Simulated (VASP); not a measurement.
# TaN in VASP: single point with PBE+D3(BJ)

Aim: the single point of TaN with PBE+D3(BJ).

All numbers are computed with VASP 6.6.1; they aren't measurements. Logs are shortened: lines on timing, memory, paths and dates and some standing lists are left out, and cuts for length are marked.

## 1. The cell of the first run

The cell holds a slab with vacuum, 8 atoms: a = 3.008 Å, b = 3.008 Å, c = 27.628 Å, α = 90.00°, β = 90.00°, γ = 90.00°.

## 2. Single point, PBE+D3(BJ)

Input file INCAR:

```
ALGO = Normal
DIPOL = 0.5 0.5 0.656
EDIFF = 1E-6
ENCUT = 520
GGA = PE
GGA_COMPAT = F
IDIPOL = 3
ISIF = 2
ISMEAR = 1
IVDW = 12
LASPH = T
LCHARG = F
LDIPOL = T
LREAL = F
LWAVE = F
NBANDS = 42
NELM = 120
NELMDL = -8
PREC = Accurate
SIGMA = 0.1
```

Input file KPOINTS:

```
k-points
0
Gamma
  12 12 1
```

Input file POSCAR:

```
TaN
1.0
    3.0083412158      0.0000000000      0.0000000000
    0.0000000000      3.0083412158      0.0000000000
    0.0000000000      0.0000000000     27.6276519164
Ta N
4 4
Direct
    0.0000000000      0.0000000000      0.5358734429
    0.5000000000      0.5000000000      0.6067156638
    1.0000000000      0.0000000000      0.7034908733
    0.5000000000      0.5000000000      0.7741707888
    0.5000000000      0.5000000000      0.5247534549
    0.0000000000      0.0000000000      0.6213424372
    0.5000000000      0.5000000000      0.6932128658
    0.0000000000      0.0000000000      0.7898807638
```

Potentials or basis: VASP PAW PBE potentials, release 64 (Ta_pv, N).

Started as:

```
> cat potpaw_PBE.64/Ta_pv/POTCAR potpaw_PBE.64/N/POTCAR > POTCAR
> mpirun -np 1 vasp_std > vasp.out
```

OUTCAR:

```text
EDIFF = 1E-6
   ENCUT = 520
   GGA = PE
   ISIF = 2
   ISMEAR = 1
   IVDW = 12
   LASPH = T
   LREAL = F
   NELM = 120
   NELMDL = -8
   PREC = Accurate
 IVDW          = 12

 ion  position               nearest neighbor table
   1  0.000  0.000  0.536-   5 2.15   5 2.15   5 2.15   5 2.15   6 2.36   2 2.89   2 2.89   2 2.89
                             2 2.89
   2  0.500  0.500  0.607-   6 2.17   6 2.17   6 2.17   6 2.17   5 2.26   7 2.39   1 2.89   1 2.89
                             1 2.89   1 2.89   3 3.42   3 3.42   3 3.42   3 3.42
   3  0.000  0.000  0.703-   7 2.15   7 2.15   7 2.15   7 2.15   6 2.27   8 2.39   4 2.89   4 2.89
                             4 2.89   4 2.89   2 3.42   2 3.42   2 3.42   2 3.42
   4  0.500  0.500  0.774-   8 2.17   8 2.17   8 2.17   8 2.17   7 2.24   3 2.89   3 2.89   3 2.89
                             3 2.89
   5  0.500  0.500  0.525-   1 2.15   1 2.15   1 2.15   1 2.15   2 2.26
   6  0.000  0.000  0.621-   2 2.17   2 2.17   2 2.17   2 2.17   3 2.27   1 2.36
   7  0.500  0.500  0.693-   3 2.15   3 2.15   3 2.15   3 2.15   4 2.24   2 2.39
   8  0.000  0.000  0.790-   4 2.17   4 2.17   4 2.17   4 2.17   3 2.39

  LATTYP: Found a simple tetragonal cell.
 ALAT       =     3.0083412158
 C/A-ratio  =     9.1836829450

  Lattice vectors:

 A1 = (   3.0083412158,   0.0000000000,   0.0000000000)
 A2 = (   0.0000000000,   3.0083412158,   0.0000000000)
 A3 = (   0.0000000000,   0.0000000000,  27.6276519164)

Analysis of symmetry for initial positions (statically):
=====================================================================
 Subroutine PRICEL returns:
 Original cell was already a primitive cell.

 Routine SETGRP: Setting up the symmetry group for a
 simple tetragonal supercell.

 Subroutine GETGRP returns: Found  8 space group operations
 (whereof  8 operations were pure point group operations)
 out of a pool of 16 trial point group operations.

The static configuration has the point symmetry C_4v.

Analysis of symmetry for dynamics (positions and initial velocities):
=====================================================================
 Subroutine PRICEL returns:
 Original cell was already a primitive cell.

 Routine SETGRP: Setting up the symmetry group for a
 simple tetragonal supercell.

 Subroutine GETGRP returns: Found  8 space group operations
 (whereof  8 operations were pure point group operations)
 out of a pool of 16 trial point group operations.

The dynamic configuration has the point symmetry C_4v.

 Subroutine INISYM returns: Found  8 space group operations
 (whereof  8 operations are pure point group operations),
 and found     1 'primitive' translations

----------------------------------------------------------------------------------------

                                     Primitive cell

  volume of cell :     250.0335

  direct lattice vectors                    reciprocal lattice vectors
     3.008341216  0.000000000  0.000000000     0.332409101  0.000000000  0.000000000
     0.000000000  3.008341216  0.000000000     0.000000000  0.332409101  0.000000000
     0.000000000  0.000000000 27.627651916     0.000000000  0.000000000  0.036195620

  length of vectors
     3.008341216  3.008341216 27.627651916     0.332409101  0.332409101  0.036195620

  position of ions in fractional coordinates (direct lattice)
     0.000000000  0.000000000  0.535873443
     0.500000000  0.500000000  0.606715664
     0.000000000  0.000000000  0.703490873
     0.500000000  0.500000000  0.774170789
     0.500000000  0.500000000  0.524753455
     0.000000000  0.000000000  0.621342437
     0.500000000  0.500000000  0.693212866
     0.000000000  0.000000000  0.789880764

  ion indices of the primitive-cell ions
   primitive index   ion index
                 1           1
                 2           2
                 3           3
                 4           4
                 5           5
                 6           6
                 7           7
                 8           8

----------------------------------------------------------------------------------------

 KPOINTS: k-points

Automatic generation of k-mesh.
 Grid dimensions read from file:
 generate k-points for:   12   12    1

 Generating k-lattice:

  Cartesian coordinates                     Fractional coordinates (reciprocal lattice)
     0.027700758  0.000000000  0.000000000     0.083333333  0.000000000  0.000000000
     0.000000000  0.027700758  0.000000000     0.000000000  0.083333333  0.000000000
     0.000000000  0.000000000  0.036195620     0.000000000  0.000000000  1.000000000

  Length of vectors
     0.027700758  0.027700758  0.036195620

  Shift w.r.t. Gamma in fractional coordinates (k-lattice)
     0.000000000  0.000000000  0.000000000

 Subroutine IBZKPT returns following result:
 ===========================================

 Found     28 irreducible k-points:

 Following reciprocal coordinates:
            Coordinates               Weight
  0.000000  0.000000  0.000000      1.000000
  0.083333  0.000000  0.000000      4.000000
  0.166667  0.000000  0.000000      4.000000
  0.250000  0.000000  0.000000      4.000000
  0.333333  0.000000  0.000000      4.000000
  0.416667  0.000000  0.000000      4.000000
[... 16 lines left out ...]
  0.333333  0.333333  0.000000      4.000000
  0.416667  0.333333  0.000000      8.000000
 [... further k-points ...]
   k-points           NKPTS =     28   k-points in BZ     NKDIM =     28   number of bands    NBANDS=     42
   number of dos      NEDOS =    301   number of ions     NIONS =      8
   total plane-waves  NPLWV = 120960
   dimension x,y,z NGX =    24 NGY =   24 NGZ =  210
   dimension x,y,z NGXF=    48 NGYF=   48 NGZF=  420
   ions per type =               4   4
   NGX,Y,Z   is equivalent  to a cutoff of  13.26, 13.26, 12.64 a.u.
   NGXF,Y,Z  is equivalent  to a cutoff of  26.53, 26.53, 25.27 a.u.
 SYSTEM =  unknown system
   PREC   = accura    normal or accurate (medium, high low for compatibility)
   ISTART =      0    job   : 0-new  1-cont  2-samecut
   ICHARG =      2    charge: 1-file 2-atom 10-const
   ISPIN  =      1    spin polarized calculation?
   LNONCOLLINEAR =      F non collinear calculations
   LSORBIT =      F    spin-orbit coupling
   LASPH  =      T    aspherical Exc in radial PAW
   ENCUT  =  520.0 eV  38.22 Ry    6.18 a.u.   5.59  5.59 51.37*2*pi/ulx,y,z
   NELM   =    120;   NELMIN=  2; NELMDL= -8     # of ELM steps
   EDIFF  = 0.1E-05   stopping-criterion for ELM
   LREAL  =      F    real-space projection
   EDIFFG = 0.1E-04   stopping-criterion for IOM
   NSW    =      0    number of steps for IOM
   IBRION =     -1    ionic relax: 0-MD 1-quasi-New 2-CG
   NFREE  =      0    steps in history (QN), initial steepest desc. (CG)
   ISIF   =      2    stress and relaxation
   ISYM   =      2    0-nonsym 1-usesym 2-fastsym
   POTIM  = 0.5000    time-step for ionic-motion
   TEBEG  =    0.0;   TEEND  =   0.0 temperature during run
   PSTRESS=    0.0 pullay stress
   NELECT =      64.0000    total number of electrons
   NUPDOWN=      -1.0000    fix difference up-down
   EMIN   =  10.00;   EMAX   =-10.00  energy-range for DOS
   EFERMI =   0.00;   METHOD = LEGACY
   ISMEAR =     1;   SIGMA  =   0.10  broadening in eV -4-tet -1-fermi 0-gaus
   EFERMI_NEDOS =   21; number of points for ismear=-14 and -15
   IALGO  =     38    algorithm
   IMIX   =      4    mixing-type and parameters
     AMIX     =   0.40;   BMIX     =  1.00
     AMIX_MAG =   1.60;   BMIX_MAG =  1.00
  volume/ion in A,a.u.               =      31.25       210.91
  Fermi-wavevector in a.u.,A,eV,Ry     =   1.039446  1.964269 14.700399  1.080449
  Thomas-Fermi vector in A             =   2.173977
   LORBIT       =      0    0 simple, 1 ext, 2 COOP (PROOUT), +10 PAW based schemes
   GGA     = PE    functional components
   LHFCALC =     F    Hartree Fock is set to
   AEXX    =    0.0000 exact exchange contribution
   IVDW    =    12    specifies the selected vdW correction
   LEPSILON=     F    determine dielectric tensor
   LRPA    =     F    only Hartree local field effects (RPA)
 non-spin polarized calculation
 Methfessel and Paxton  Order N= 1 SIGMA  =   0.10
  energy-cutoff  :      520.00
  volume of cell :      250.03
 maximum number of plane-waves:      6780
 NGX is ok and might be reduce to    24
   NGX = 11   NGY = 11   NGZ =103

 dipolmoment           0.000000      0.000000      0.000297 electrons x Angstroem

 number of electron      63.9999996 magnetization

 dipolmoment           0.000000      0.000000     -0.001416 electrons x Angstroem

 Free energy of the ion-electron system (eV)
  ---------------------------------------------------
  ext. energy  EPLUGINS =         0.00000000
  ---------------------------------------------------
  free energy    TOTEN  =       -86.39692350 eV

  energy without entropy =      -86.39789235  energy(sigma->0) =      -86.39724645

 E-fermi :   0.7616     XC(G=0):  -5.2364

 val. band max:        0.7212823085   @ k =   0.4167   0.1667   0.0000
 cond. band min:       0.7763663846   @ k =   0.4167   0.0000   0.0000
 fundamental gap:      0.0550840761
 Fermi energy:         0.7615952937

 k-point     1 :       0.0000    0.0000    0.0000
  band No.  band energies     occupation
      1     -35.1404      2.00000
      2     -35.0594      2.00000
      3     -34.7097      2.00000
      4     -34.7097      2.00000
      5     -34.6691      2.00000
      6     -34.6691      2.00000
[... 34 lines left out ...]
     41       3.4501      0.00000
     42       3.5171      0.00000
[... 994 lines left out ...]
      2     -35.2241      2.00000
      3     -35.2136      2.00000
      4     -35.1661      2.00000
      5     -34.9170      2.00000
      6     -34.8634      2.00000
[... 34 lines left out ...]
     41       5.0310      0.00000
     42       5.1720      0.00000

 [... further k-points ...]

------------------------ aborting loop because EDIFF is reached ----------------------------------------

 vacuum level on the upper side and lower side of the slab       (xc-potential included)        -0.249        -0.212

 Edisp (eV)   -2.85673

 E8    (eV) :    -1.3598

  FORCE on cell =-STRESS in cart. coord.  units (eV):
  Direction    XX          YY          ZZ          XY          YZ          ZX
  --------------------------------------------------------------------------------------
  -------------------------------------------------------------------------------------
  Total       1.61812     1.61812     1.92651     0.00000     0.00000     0.00000
  in kB      10.36868    10.36868    12.34479     0.00000     0.00000     0.00000
  external pressure =       11.03 kB  Pullay stress =        0.00 kB

 VOLUME and BASIS-vectors are now :
 -----------------------------------------------------------------------------
  energy-cutoff  :      520.00
  volume of cell :      250.03
      direct lattice vectors                 reciprocal lattice vectors
     3.008341216  0.000000000  0.000000000     0.332409101  0.000000000  0.000000000
     0.000000000  3.008341216  0.000000000     0.000000000  0.332409101  0.000000000
     0.000000000  0.000000000 27.627651916     0.000000000  0.000000000  0.036195620

 POSITION                                       TOTAL-FORCE (eV/Angst)
 -----------------------------------------------------------------------------------
      0.00000      0.00000     14.80492        -0.000000     -0.000000     -0.223530
      1.50417      1.50417     16.76213        -0.000000      0.000000      1.026158
      0.00000      0.00000     19.43580        -0.000000      0.000000     -0.325630
      1.50417      1.50417     21.38852        -0.000000      0.000000      0.564900
      1.50417      1.50417     14.49771        -0.000000     -0.000000     -0.450374
      0.00000      0.00000     17.16623         0.000000     -0.000000     -0.404148
      1.50417      1.50417     19.15184        -0.000000      0.000000      0.027814
      0.00000      0.00000     21.82255        -0.000000     -0.000000     -0.215191
 -----------------------------------------------------------------------------------
    total drift:                                0.000000      0.000000      0.000355

  FREE ENERGIE OF THE ION-ELECTRON SYSTEM (eV)
  ---------------------------------------------------
  free  energy   TOTEN  =       -89.2536531536 eV

  energy  without entropy=      -89.2546219974  energy(sigma->0) =      -89.25397610

 vacuum level on the upper side and lower side of the slab         4.027         4.062
```

Wall time 21 min (1 thread of Intel Xeon 8259CL, shared host); peak memory 0.49 GiB.

What came out:

- Free energy: -89.2537 eV
- Largest force: 1.026 eV/Å
- Band gap on the k mesh: zero (bands 32 and 33 overlap by 1.69 eV)
- Dispersion energy per atom: -0.357 eV

Forces on the atoms (eV/Å):
```
Ta   0.000  0.000 -0.224
Ta   0.000  0.000  1.026
Ta   0.000  0.000 -0.326
Ta   0.000  0.000  0.565
N    0.000  0.000 -0.450
N    0.000  0.000 -0.404
N    0.000  0.000  0.028
N    0.000  0.000 -0.215
```

Levels at points of the mesh, in eV from the Fermi level:
```csv
k point,band 29,band 30,band 31,band 32,band 33,band 34,band 35,band 36
"(0.00, 0.00, 0.00)",-3.02,-3.02,-2.64,-2.19,-0.62,-0.62,-0.46,-0.11
"(0.50, 0.00, 0.00)",0.32,0.39,0.87,0.97,1.20,1.36,1.50,1.58
"(0.50, 0.50, 0.00)",-3.99,-3.89,-3.29,-3.29,1.93,2.29,3.47,3.47
```

Caveat: spin-orbit coupling is left out, which moves the levels of the heavy elements.

The gap in the log of VASP goes by the Fermi energy; the results here count the filled bands.